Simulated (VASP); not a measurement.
Wanted: the native input for a VASP 6.6.1 run.

| Quantity | Value |
| --- | --- |
| Task | G0W0 quasiparticle levels |
| Functional | PBE |
| Potentials or basis | VASP PAW PBE potentials, release 64 (Zn_GW, P_GW, Sn_d_GW) |
| Cutoff | 500 eV |
| k mesh | 4 × 4 × 2 |
| Occupations | gaussian, width 0.01 eV |
| Spin | no spin polarisation |
| Dipole correction | no |
| GW scheme | G0W0 |
| GW iterations | 1 |
| Cutoff of the response function | 140 |
| Frequency points | 96 |
| Empty bands | 339 |
| Further INCAR settings | ALGO = EVGW0; EDIFF = 1e-08; NBANDS = 357 |

The system is ZnSnP2.

```
Zn P Sn
1.0
     4.00522    0.00000    0.00000
     0.00000    4.00522    0.00000
     0.00000    0.00000    5.62997
Zn P Sn
1 2 1
Direct
  0.00000 0.00000 0.00000
  0.00000 0.50000 0.22692
  0.50000 0.00000 0.77308
  0.50000 0.50000 0.50000
```

The input as run:

POSCAR

```
ZnSnP2
1.0
    4.0052235868      0.0000000000      0.0000000000
    0.0000000000      4.0052235868      0.0000000000
    0.0000000000      0.0000000000      5.6299666831
Zn P Sn
1 2 1
Direct
    0.0000000000      0.0000000000      0.0000000000
    0.0000000000      0.5000000000      0.2269204815
    0.5000000000      0.0000000000      0.7730795185
    0.5000000000      0.5000000000      0.5000000000
```

INCAR.step1

```
PREC = Accurate ; ENCUT = 500
EDIFF = 1E-8 ; ISMEAR = 0
SIGMA = 0.01 ; LREAL = F
LASPH = T ; NELM = 60
ALGO = Normal ; LWAVE = T
LCHARG = F ; GGA = PE
```

INCAR.step2

```
PREC = Accurate ; ENCUT = 500
EDIFF = 1E-8 ; ISMEAR = 0
SIGMA = 0.01 ; LREAL = F
LASPH = T ; NELM = 1
ALGO = Exact ; LWAVE = T
LCHARG = F ; GGA = PE
NBANDS = 357 ; LOPTICS = T
ISTART = 1
```

INCAR.step3

```
PREC = Accurate ; ENCUT = 500
EDIFF = 1E-8 ; ISMEAR = 0
SIGMA = 0.01 ; LREAL = F
LASPH = T ; ALGO = EVGW0
LWAVE = F ; LCHARG = F
GGA = PE ; NELMGW = 1
NBANDS = 357 ; ENCUTGW = 140.0
NOMEGA = 96 ; PRECFOCK = Fast
ISTART = 1 ; NBANDSGW = 26
OMEGAMAX = 20
```

KPOINTS

```
regular mesh
0
Gamma
  4 4 2
```

Potentials or basis: VASP PAW PBE potentials, release 64 (Zn_GW, P_GW, Sn_d_GW).

Launch:

```bash
$ cat potpaw_PBE.64/Zn_GW/POTCAR potpaw_PBE.64/P_GW/POTCAR potpaw_PBE.64/Sn_d_GW/POTCAR > POTCAR
$ cp INCAR.step1 INCAR
$ mpirun -np 1 vasp_std > vasp.out
$ cp INCAR.step2 INCAR
$ mpirun -np 1 vasp_std > vasp.out
$ cp INCAR.step3 INCAR
$ mpirun -np 1 vasp_std > vasp.out
```

Results of the run:

The quasiparticle gap is 1.08 eV. The least direct quasiparticle gap is 1.12 eV, the band gap of the starting levels on the mesh is 0.55 eV and the least direct gap of the starting levels on the mesh is 0.56 eV.

Caveat: the k points lie up to 0.56 Å⁻¹ apart; bands, screening cutoff and mesh are small and nothing is extrapolated, so the quasiparticle values aren't converged; spin-orbit coupling is left out, which moves the levels of the heavy elements.

It took 38 min on 1 thread of Intel Xeon 8259CL, on a shared host, peak memory 1.6 GiB.
